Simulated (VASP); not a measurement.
# Fe (Fd-3m) in VASP: notebook

Fe is run at these levels: BLYP; tasks: single point.

Program: VASP 6.6.1. These are calculated values, not measurements. Logs are shortened: lines on timing, memory, paths and dates and some standing lists are left out, and cuts for length are marked.

## (1) The cell of the first run

Symmetry: Fd-3m, No. 227, cubic system. The conventional cell has a = 5.134 Å, b = 5.134 Å, c = 5.134 Å, α = 90.00°, β = 90.00°, γ = 90.00°. Fe (site symmetry -43m) has 4 Fe at 2.22 Å within 2.9 Å.

## (2) Single point, BLYP (volume scaled by 1.12)

Contents of INCAR:

```
SYSTEM = Fe
PREC = Accurate ; ENCUT = 520
EDIFF = 1E-7 ; ISMEAR = -1
SIGMA = 0.1 ; LREAL = .FALSE.
LASPH = .TRUE. ; NELM = 100
ALGO = Normal ; ISIF = 2
LWAVE = .FALSE. ; LCHARG = .TRUE.
GGA = B5 ; ALDAX = 1.0
AGGAX = 1.0 ; AGGAC = 1.0
ALDAC = 0.0 ; LELF = .TRUE.
LVHAR = .TRUE. ; NBANDS = 15
```

Contents of KPOINTS:

```
regular mesh
0
G
  12 12 12
  0 0 0
```

Contents of POSCAR:

```
Fe
1.0
    0.0000000000      2.5668812086      2.5668812086
    2.5668812086      0.0000000000      2.5668812086
    2.5668812086      2.5668812086      0.0000000000
Fe
2
Direct
    0.1250000000      0.1250000000      0.1250000000
    0.8750000000      0.8750000000      0.8750000000
```

Potentials or basis: VASP PAW PBE potentials, release 64 (Fe).

The run is started by

```bash
> cat potpaw_PBE.64/Fe/POTCAR > POTCAR
> mpirun -np 1 vasp_std > vasp.out
```

OUTCAR:

```text
SYSTEM = Fe
   PREC = Accurate
   ENCUT = 520
   EDIFF = 1E-7
   ISMEAR = -1
   LREAL = .FALSE.
   LASPH = .TRUE.
   NELM = 100
   ISIF = 2
   GGA = B5

 ion  position               nearest neighbor table
   1  0.125  0.125  0.125-   2 2.22   2 2.22   2 2.22   2 2.22
   2  0.875  0.875  0.875-   1 2.22   1 2.22   1 2.22   1 2.22

  LATTYP: Found a face centered cubic cell.
 ALAT       =     5.1337624172

  Lattice vectors:

 A1 = (   0.0000000000,   2.5668812086,   2.5668812086)
 A2 = (   2.5668812086,   0.0000000000,   2.5668812086)
 A3 = (   2.5668812086,   2.5668812086,   0.0000000000)

Analysis of symmetry for initial positions (statically):
=====================================================================
 Subroutine PRICEL returns:
 Original cell was already a primitive cell.

 Routine SETGRP: Setting up the symmetry group for a
 face centered cubic supercell.

 Subroutine GETGRP returns: Found 48 space group operations
 (whereof 12 operations were pure point group operations)
 out of a pool of 48 trial point group operations.

The static configuration has the point symmetry D_3d.
 The point group associated with its full space group is O_h .

Analysis of symmetry for dynamics (positions and initial velocities):
=====================================================================
 Subroutine PRICEL returns:
 Original cell was already a primitive cell.

 Routine SETGRP: Setting up the symmetry group for a
 face centered cubic supercell.

 Subroutine GETGRP returns: Found 48 space group operations
 (whereof 12 operations were pure point group operations)
 out of a pool of 48 trial point group operations.

The dynamic configuration has the point symmetry D_3d.
 The point group associated with its full space group is O_h .

 Subroutine INISYM returns: Found 48 space group operations
 (whereof 12 operations are pure point group operations),
 and found     1 'primitive' translations

----------------------------------------------------------------------------------------

                                     Primitive cell

  volume of cell :      33.8257

  direct lattice vectors                    reciprocal lattice vectors
     0.000000000  2.566881209  2.566881209    -0.194788913  0.194788913  0.194788913
     2.566881209  0.000000000  2.566881209     0.194788913 -0.194788913  0.194788913
     2.566881209  2.566881209  0.000000000     0.194788913  0.194788913 -0.194788913

  length of vectors
     3.630118218  3.630118218  3.630118218     0.337384294  0.337384294  0.337384294

  position of ions in fractional coordinates (direct lattice)
     0.125000000  0.125000000  0.125000000
     0.875000000  0.875000000  0.875000000

  ion indices of the primitive-cell ions
   primitive index   ion index
                 1           1
                 2           2

----------------------------------------------------------------------------------------

 KPOINTS: regular mesh

Automatic generation of k-mesh.
 Grid dimensions read from file:
 generate k-points for:   12   12   12

 Generating k-lattice:

  Cartesian coordinates                     Fractional coordinates (reciprocal lattice)
    -0.016232409  0.016232409  0.016232409     0.083333333  0.000000000  0.000000000
     0.016232409 -0.016232409  0.016232409     0.000000000  0.083333333  0.000000000
     0.016232409  0.016232409 -0.016232409     0.000000000  0.000000000  0.083333333

  Length of vectors
     0.028115358  0.028115358  0.028115358

  Shift w.r.t. Gamma in fractional coordinates (k-lattice)
     0.000000000  0.000000000  0.000000000

 Subroutine IBZKPT returns following result:
 ===========================================

 Found     72 irreducible k-points:

 Following reciprocal coordinates:
            Coordinates               Weight
  0.000000  0.000000  0.000000      1.000000
  0.083333  0.000000  0.000000      8.000000
  0.166667  0.000000  0.000000      8.000000
  0.250000  0.000000  0.000000      8.000000
  0.333333  0.000000  0.000000      8.000000
  0.416667  0.000000  0.000000      8.000000
[... 16 lines left out ...]
  0.500000  0.166667  0.000000     24.000000
 -0.416667  0.166667  0.000000     24.000000
 [... further k-points ...]
   k-points           NKPTS =     72   k-points in BZ     NKDIM =     72   number of bands    NBANDS=     15
   number of dos      NEDOS =    301   number of ions     NIONS =      2
   total plane-waves  NPLWV =  21952
   dimension x,y,z NGX =    28 NGY =   28 NGZ =   28
   dimension x,y,z NGXF=    56 NGYF=   56 NGZF=   56
   ions per type =               2
   NGX,Y,Z   is equivalent  to a cutoff of  12.82, 12.82, 12.82 a.u.
   NGXF,Y,Z  is equivalent  to a cutoff of  25.65, 25.65, 25.65 a.u.
 SYSTEM =  Fe
   PREC   = accura    normal or accurate (medium, high low for compatibility)
   ISTART =      0    job   : 0-new  1-cont  2-samecut
   ICHARG =      2    charge: 1-file 2-atom 10-const
   ISPIN  =      1    spin polarized calculation?
   LNONCOLLINEAR =      F non collinear calculations
   LSORBIT =      F    spin-orbit coupling
   LASPH  =      T    aspherical Exc in radial PAW
   ENCUT  =  520.0 eV  38.22 Ry    6.18 a.u.   6.75  6.75  6.75*2*pi/ulx,y,z
   NELM   =    100;   NELMIN=  2; NELMDL= -5     # of ELM steps
   EDIFF  = 0.1E-06   stopping-criterion for ELM
   LREAL  =      F    real-space projection
   EDIFFG = 0.1E-05   stopping-criterion for IOM
   NSW    =      0    number of steps for IOM
   IBRION =     -1    ionic relax: 0-MD 1-quasi-New 2-CG
   NFREE  =      0    steps in history (QN), initial steepest desc. (CG)
   ISIF   =      2    stress and relaxation
   ISYM   =      2    0-nonsym 1-usesym 2-fastsym
   POTIM  = 0.5000    time-step for ionic-motion
   TEBEG  =    0.0;   TEEND  =   0.0 temperature during run
   PSTRESS=    0.0 pullay stress
   NELECT =      16.0000    total number of electrons
   NUPDOWN=      -1.0000    fix difference up-down
   EMIN   =  10.00;   EMAX   =-10.00  energy-range for DOS
   EFERMI =   0.00;   METHOD = LEGACY
   ISMEAR =    -1;   SIGMA  =   0.10  broadening in eV -4-tet -1-fermi 0-gaus
   EFERMI_NEDOS =   21; number of points for ismear=-14 and -15
   IALGO  =     38    algorithm
   IMIX   =      4    mixing-type and parameters
     AMIX     =   0.40;   BMIX     =  1.00
     AMIX_MAG =   1.60;   BMIX_MAG =  1.00
  volume/ion in A,a.u.               =      16.91       114.13
  Fermi-wavevector in a.u.,A,eV,Ry     =   1.275555  2.410449 22.137217  1.627040
  Thomas-Fermi vector in A             =   2.408260
   LORBIT       =      0    0 simple, 1 ext, 2 COOP (PROOUT), +10 PAW based schemes
   GGA     = B5    functional components
   LHFCALC =     F    Hartree Fock is set to
   AEXX    =    0.0000 exact exchange contribution
   IVDW    =     0    specifies the selected vdW correction
   LEPSILON=     F    determine dielectric tensor
   LRPA    =     F    only Hartree local field effects (RPA)
 non-spin polarized calculation
  energy-cutoff  :      520.00
  volume of cell :       33.83
 maximum number of plane-waves:       941
   NGX = 13   NGY = 13   NGZ = 13

 number of electron      16.0000009 magnetization

 Free energy of the ion-electron system (eV)
  ---------------------------------------------------
  ext. energy  EPLUGINS =         0.00000000
  ---------------------------------------------------
  free energy    TOTEN  =       -12.40697975 eV

  energy without entropy =      -12.30656809  energy(sigma->0) =      -12.35677392

 E-fermi :   2.8548     XC(G=0): -10.0967

 val. band max:        2.8466409806   @ k =   0.5000   0.1667   0.0000
 cond. band min:       2.8771728245   @ k =   0.4167   0.0000   0.0000
 fundamental gap:      0.0305318439
 Fermi energy:         2.8548178859

 k-point     1 :       0.0000    0.0000    0.0000
  band No.  band energies     occupation
      1      -2.9731      2.00000
      2       0.6285      2.00000
      3       0.6285      2.00000
      4       0.8061      2.00000
      5       0.8061      2.00000
      6       0.8061      2.00000
      7       2.5126      1.93680
      8       2.5126      1.93680
      9       2.5126      1.93680
     10       3.8075      0.00015
     11       3.8075      0.00015
     12      15.6473      0.00000
     13      15.6473      0.00000
     14      15.6473      0.00000
     15      15.9172      0.00000

 k-point     2 :       0.0833    0.0000    0.0000
  band No.  band energies     occupation
      1      -2.8469      2.00000
      2       0.5556      2.00000
      3       0.5556      2.00000
      4       0.8123      2.00000
      5       0.9099      2.00000
      6       0.9099      2.00000
      7       2.4556      1.96374
      8       2.5050      1.94126
      9       2.5050      1.94126
     10       3.8071      0.00015
     11       3.8071      0.00015
     12      13.4719      0.00000
     13      14.8082      0.00000
     14      14.8082      0.00000
     15      16.7801      0.00000

 k-point     3 :       0.1667    0.0000    0.0000
  band No.  band energies     occupation
      1      -2.4767      2.00000
      2       0.4835      2.00000
      3       0.4835      2.00000
      4       0.8367      2.00000
      5       1.0527      2.00000
      6       1.0527      2.00000
      7       2.2960      1.99254
      8       2.5049      1.94131
      9       2.5049      1.94131
     10       3.8009      0.00016
     11       3.8009      0.00016
     12      11.1270      0.00000
     13      13.9751      0.00000
     14      13.9751      0.00000
     15      16.4345      0.00000

 k-point     4 :       0.2500    0.0000    0.0000
  band No.  band energies     occupation
      1      -1.8920      2.00000
      2       0.4708      2.00000
      3       0.4708      2.00000
      4       0.8893      2.00000
      5       1.1216      2.00000
      6       1.1216      2.00000
      7       2.0725      1.99920
      8       2.5651      1.89544
      9       2.5651      1.89544
     10       3.7772      0.00020
     11       3.7772      0.00020
     12       8.9487      0.00000
     13      13.2782      0.00000
     14      13.2782      0.00000
     15      15.9753      0.00000
[... 307 lines left out ...]
 k-point    22 :       0.4167    0.1667    0.0000
  band No.  band energies     occupation
      1      -0.5522      2.00000
      2       0.1720      2.00000
      3       0.8302      2.00000
      4       0.8344      2.00000
      5       1.0387      2.00000
      6       1.3486      2.00000
      7       1.7558      1.99997
      8       2.9025      0.76586
      9       2.9698      0.48087
     10       3.4742      0.00408
     11       3.9194      0.00005
     12       6.5641      0.00000
     13      10.6027      0.00000
     14      10.8459      0.00000
     15      14.0040      0.00000

 k-point    23 :       0.5000    0.1667    0.0000
  band No.  band energies     occupation
      1       0.0340      2.00000
      2       0.2027      2.00000
      3       0.7268      2.00000
      4       0.7437      2.00000
      5       1.1258      2.00000
      6       1.2774      2.00000
      7       2.0142      1.99955
      8       2.8466      1.04086
      9       3.1619      0.08865
     10       3.6294      0.00086
     11       3.8408      0.00010
     12       5.1620      0.00000
     13      10.0922      0.00000
     14      10.7349      0.00000
     15      14.0444      0.00000

 k-point    24 :      -0.4167    0.1667    0.0000
  band No.  band energies     occupation
      1       0.0553      2.00000
      2       0.4051      2.00000
      3       0.5709      2.00000
      4       0.7009      2.00000
      5       1.1672      2.00000
      6       1.2660      2.00000
      7       2.2352      1.99593
      8       2.6411      1.78896
      9       3.2340      0.04411
     10       3.6923      0.00046
     11       3.7854      0.00018
     12       4.9394      0.00000
     13       9.5998      0.00000
     14      11.2067      0.00000
     15      14.2389      0.00000

 [... further k-points ...]
[... 5 lines left out ...]
  --------------------------------------------------------------------------------------
  -------------------------------------------------------------------------------------
  Total       -2.6034027     -2.6034027     -2.6034027      0.0000000      0.0000000      0.0000000
  in kB     -123.3117985   -123.3117985   -123.3117985      0.0000000      0.0000000      0.0000000
  external PRESSURE =    -123.3117985 kB  Pullay stress =       0.0000000 kB

 VOLUME and BASIS-vectors are now :
 -----------------------------------------------------------------------------
  energy-cutoff  :      520.00
  volume of cell :       33.83
      direct lattice vectors                 reciprocal lattice vectors
     0.000000000  2.566881209  2.566881209    -0.194788913  0.194788913  0.194788913
     2.566881209  0.000000000  2.566881209     0.194788913 -0.194788913  0.194788913
     2.566881209  2.566881209  0.000000000     0.194788913  0.194788913 -0.194788913

 POSITION                                       TOTAL-FORCE (eV/Angst)
 -----------------------------------------------------------------------------------
      0.64172      0.64172      0.64172         0.000000      0.000000      0.000000
      4.49204      4.49204      4.49204        -0.000000     -0.000000     -0.000000
 -----------------------------------------------------------------------------------
    total drift:                                0.000000     -0.000000     -0.000000

  FREE ENERGIE OF THE ION-ELECTRON SYSTEM (eV)
  ---------------------------------------------------
  free  energy   TOTEN  =       -12.4069797485 eV

  energy  without entropy=      -12.3065680890  energy(sigma->0) =      -12.35677392
```

Run time: 76 s. Hardware: 1 thread of Intel Xeon Platinum 8259CL at 2.50GHz (Skylake/Cascade Lake), shared host; peak memory 0.17 GiB.

What came out:

* Free energy: -12.4070 eV
* Pressure: -12.3 GPa
* Band gap on the k mesh: zero (band 8 reaches 3.05 eV, above the bottom of band 9 at 2.50 eV)

Levels at points of the mesh, in eV from the Fermi level:
```tsv
k point	band 6	band 7	band 8	band 9	band 10	band 11
(0.00, 0.00, 0.00)	-2.05	-0.34	-0.34	-0.34	0.95	0.95
(0.50, 0.00, 0.00)	-2.05	-0.77	0.10	0.10	0.76	0.76
(0.50, 0.50, 0.00)	-1.32	-0.60	-0.60	0.92	0.92	2.36
```

Caveat: the PAW data sets were made with another functional, which shifts forces and pressure a little; the run has no spin polarisation. Spin polarisation is off, so any magnetic state and its effect on volume and gap are missing.

## (3) Single point, BLYP (volume scaled by 0.88)

Contents of INCAR:

```
PREC     = Accurate       # precision mode
ENCUT    = 600            # plane-wave cutoff, eV
EDIFF    = 1E-6           # SCF threshold, eV
ISMEAR   = -1             # smearing method
SIGMA    = 0.1            # smearing width, eV
LREAL    = False          # projectors in reciprocal space
LASPH    = True           # aspherical terms in the spheres
NELM     = 120            # most SCF steps
ALGO     = Normal         # electronic algorithm
ISIF     = 2              # what is computed and relaxed
LWAVE    = False          # write WAVECAR
LCHARG   = True           # write CHGCAR
GGA      = B5             # functional
ALDAX    = 1.0          
AGGAX    = 1.0          
AGGAC    = 1.0          
ALDAC    = 0.0          
LELF     = True           # ELF
LVHAR    = True         
NBANDS   = 23             # bands
GGA_COMPAT= False
```

Contents of KPOINTS:

```
Automatic mesh
0
Gamma
  12 12 12
```

Contents of POSCAR:

```
Fe
1.0
    0.0000000000      2.3686123378      2.3686123378
    2.3686123378      0.0000000000      2.3686123378
    2.3686123378      2.3686123378      0.0000000000
Fe
2
Direct
    0.1250000000      0.1250000000      0.1250000000
    0.8750000000      0.8750000000      0.8750000000
```

Potentials or basis: VASP PAW PBE potentials, release 64 (Fe_sv).

The run is started by

```bash
> cat potpaw_PBE.64/Fe_sv/POTCAR > POTCAR
> mpirun -np 1 vasp_std > vasp.out
```

Run time: 57 s. Hardware: 1 thread of Intel Xeon Platinum 8259CL at 2.50GHz (Skylake/Cascade Lake), shared host; peak memory 0.18 GiB.

The run converged. Its results:

| Item | Value |
| --- | --- |
| Free energy | -12.4833 eV |
| Pressure | 21.0 GPa |
| Band gap on the k mesh | zero (band 16 reaches 10.48 eV, above the bottom of band 17 at 9.72 eV) |

Levels at points of the mesh, in eV from the Fermi level:
```tsv
k point	band 13	band 14	band 15	band 16	band 17	band 18	band 19	band 20
(0.00, 0.00, 0.00)	-2.69	-2.69	-0.46	-0.46	-0.46	1.41	1.41	15.26
(0.50, 0.00, 0.00)	-2.74	-2.74	-1.01	0.20	0.20	1.11	1.11	2.78
(0.50, 0.50, 0.00)	-1.36	-1.36	-0.85	-0.85	1.33	1.33	3.06	3.06
```

Caveat: the PAW data sets were made with another functional, which shifts forces and pressure a little; the run has no spin polarisation.

## (4) Single point, BLYP (volume scaled by 0.92)

Contents of INCAR:

```
PREC = Accurate
ENCUT = 600
EDIFF = 1E-6
ISMEAR = -1
SIGMA = 0.1
LREAL = False
LASPH = True
NELM = 120
ALGO = Normal
ISIF = 2
LWAVE = False
LCHARG = True
GGA = B5
ALDAX = 1.0
AGGAX = 1.0
AGGAC = 1.0
ALDAC = 0.0
LELF = True
LVHAR = True
NBANDS = 23
GGA_COMPAT = False
```

Contents of KPOINTS:

```
regular mesh
0
Gamma
  12 12 12
```

Contents of POSCAR:

```
Fe
1.0
    0.0000000000      2.4039699735      2.4039699735
    2.4039699735      0.0000000000      2.4039699735
    2.4039699735      2.4039699735      0.0000000000
Fe
2
Direct
    0.1250000000      0.1250000000      0.1250000000
    0.8750000000      0.8750000000      0.8750000000
```

The run is started by

```bash
> cat potpaw_PBE.64/Fe_sv/POTCAR > POTCAR
> mpirun -np 1 vasp_std > vasp.out
```

Run time: 36 s. Hardware: 1 thread of AMD EPYC 9R45 (Zen 5), shared host; peak memory 0.15 GiB.

Results (log left out):

```
Free energy            : -12.6210 eV
Pressure               : 11.5 GPa
Band gap on the k mesh : zero (band 16 reaches 9.83 eV, above the bottom of band 17 at 9.11 eV)
```

Levels at points of the mesh, in eV from the Fermi level:
| k point | band 13 | band 14 | band 15 | band 16 | band 17 | band 18 | band 19 | band 20 |
| --- | --- | --- | --- | --- | --- | --- | --- | --- |
| (0.00, 0.00, 0.00) | -2.56 | -2.56 | -0.43 | -0.43 | -0.43 | 1.32 | 1.32 | 14.81 |
| (0.50, 0.00, 0.00) | -2.60 | -2.60 | -0.98 | 0.18 | 0.18 | 1.04 | 1.04 | 2.62 |
| (0.50, 0.50, 0.00) | -1.37 | -1.37 | -0.79 | -0.79 | 1.25 | 1.25 | 2.92 | 2.92 |

Caveat: the PAW data sets were made with another functional, which shifts forces and pressure a little; the run has no spin polarisation.

(Continued in part 2 of 2.)
